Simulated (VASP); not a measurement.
TiO2:

```
Ti O
1.0
     1.49733    0.86448    6.98154
    -1.49733    0.86448    6.98154
     0.00000   -1.72897    6.98154
Ti O
1 2
Direct
  0.00000 0.00000 0.00000
  0.62047 0.62047 0.62047
  0.37953 0.37953 0.37953
```

| Item | Value |
| --- | --- |
| Program | VASP 6.6.1 |
| Task | relaxation of cell and atoms |
| Functional | PBEsol |
| Potentials or basis | VASP PAW PBE potentials, release 64 (Ti_sv, O) |
| Cutoff | 600 eV |
| k mesh | 5 × 5 × 5 |
| Occupations | gaussian, width 0.01 eV |
| Spin | no spin polarisation |

At the start: pressure -4.0 GPa; volume 18.07 Å³/atom.

Where does the relaxation end?

Over 34 steps the energy falls by 12.1 meV/atom and the volume is 14.13 Å³/atom (-21.8 %); space group R-3m (No. 166, to 0.1 Å) before and after.

The path:
```tsv
step	energy change (eV)	largest force (eV/Å)	pressure (GPa)	volume (Å³)
1	0.0000	0.3984	-3.98	54.22
2	0.0426	0.9793	7.67	50.77
3	-0.0206	0.0682	-0.15	52.93
4	-0.0206	0.0778	-0.06	52.90
5	-0.0211	0.0323	-0.03	52.82
6	-0.0211	0.0141	-0.02	52.78
7	-0.0212	0.0056	-0.09	52.76
8	-0.0213	0.0185	-0.30	52.69
9	-0.0213	0.0657	-0.72	52.54
10	-0.0214	0.0408	-0.50	52.62
11	-0.0214	0.0404	-0.51	52.61
12	-0.0214	0.0405	-0.51	52.59
13	-0.0215	0.0400	-0.50	52.56
14	-0.0216	0.0389	-0.51	52.49
15	-0.0218	0.0366	-0.51	52.34
16	-0.0223	0.0312	-0.53	52.06
17	-0.0234	0.0180	-0.54	51.49
18	-0.0253	0.0171	-0.51	50.34
19	-0.0282	0.1281	-0.23	48.04
20	-0.0197	0.5181	1.43	43.40
21	-0.0197	0.5161	1.41	43.35
22	-0.0200	0.5105	1.36	43.21
23	-0.0204	0.5001	1.27	42.93
24	-0.0208	0.4837	1.10	42.36
25	-0.0201	0.4644	0.87	41.23
26	-0.0209	0.4500	0.81	41.26
27	-0.0230	0.4080	0.60	41.37
28	-0.0266	0.3237	0.18	41.59
29	-0.0316	0.1563	-0.62	42.03
30	-0.0326	0.1736	-2.13	42.90
31	-0.0336	0.0339	-1.50	42.53
32	-0.0351	0.0204	-0.99	42.48
33	-0.0363	0.0032	-0.11	42.39
34	-0.0363	0.0059	-0.02	42.38
```

Final structure:
```xyz
3
Lattice="1.4806 0.8548 5.5813 -1.4806 0.8548 5.5813 0.0000 -1.7096 5.5813" Properties=species:S:1:pos:R:3 pbc="T T T"
Ti    0.0000    0.0000    0.0000
O     0.0000    0.0000   10.2018
O     0.0000    0.0000    6.5422
```

Caveat: the k points lie up to 0.50 Å⁻¹ apart in the final cell; the volume moved by over 15 % at a fixed basis, so the end points are rough; the PAW data sets were made with another functional, which shifts forces and pressure a little.

Timing: the PBEsol cell relaxation behind this (3 atoms in its input) needed 28 min (wall time) on one MPI rank of AMD EPYC 9R45 (Zen 5). Launch command: `mpirun -np 1 vasp_std > vasp.out`. The host was shared, so the time is rough.
